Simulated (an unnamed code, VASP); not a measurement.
**One calculation of LiPtSe2, two programs**

```
CELL_PARAMETERS angstrom
3.84458 0.00000 0.00000
-1.92229 3.32950 0.00000
0.00000 0.00000 12.45579
ATOMIC_POSITIONS crystal
Li 0.00000 0.00000 0.25000
Li 0.00000 0.00000 0.75000
Pt 0.00000 0.00000 0.00000
Pt 0.00000 0.00000 0.50000
Se 0.33333 0.66667 0.10623
Se 0.66667 0.33333 0.89377
Se 0.66667 0.33333 0.60623
Se 0.33333 0.66667 0.39377
```

Alike in both runs: task single point; functional PBEsol; k mesh 12 × 12 × 4; occupations gaussian, width 0.1 eV; no spin polarisation.

|  | VASP | unnamed code |
| --- | --- | --- |
| version | VASP 6.6.1 | unnamed code |
| potentials or method | VASP PAW PBE potentials, release 64 (Li_sv, Pt, Se) | scalar-relativistic, plane waves, PAW |
| plane-wave cutoff (eV) | 520 | 420 |
| valence electrons in the cell | 50 | 106 |

```tsv
	VASP	unnamed code	unnamed code less VASP
gap on the k mesh at the Fermi level (eV)	none	none	-
rms of the force components (eV/Å)	0.145	0.146	+0.0013
```

VASP's potentials were made for PBE, not for PBEsol. Atom by atom the forces differ by 0.001 eV/Å (rms over components). A gap of «none» marks a metal or a gap that the smearing closes. VASP's potentials hold 50 valence electrons a cell and the unnamed code's 106, so a difference there can come from the potentials and not from the codes.

Spin-orbit coupling is off throughout. Noted on VASP's run: the cutoff is under 1.25 times that of the potentials, so the pressure is a little rough.

How long it took:

|  | VASP | unnamed code |
| --- | --- | --- |
| wall time | not given | 5.4 min |
| run on | 1 core | 1 thread |
| processor | Intel Xeon 6975P-C (Granite Rapids) | Arm Neoverse N1 |
| launch command | `mpirun -np 1 vasp_std > vasp.out` | `dft run input.yaml --threads 1 --pin off --max-ram 2560MiB --backend cpu --events-out ev --progress --plain --runs-dir out` |

Each run was timed once on a host shared with other jobs, which can slow it. A run may also have computed things that aren't shown. The unnamed code was a development build. These times show the scale of the cost.
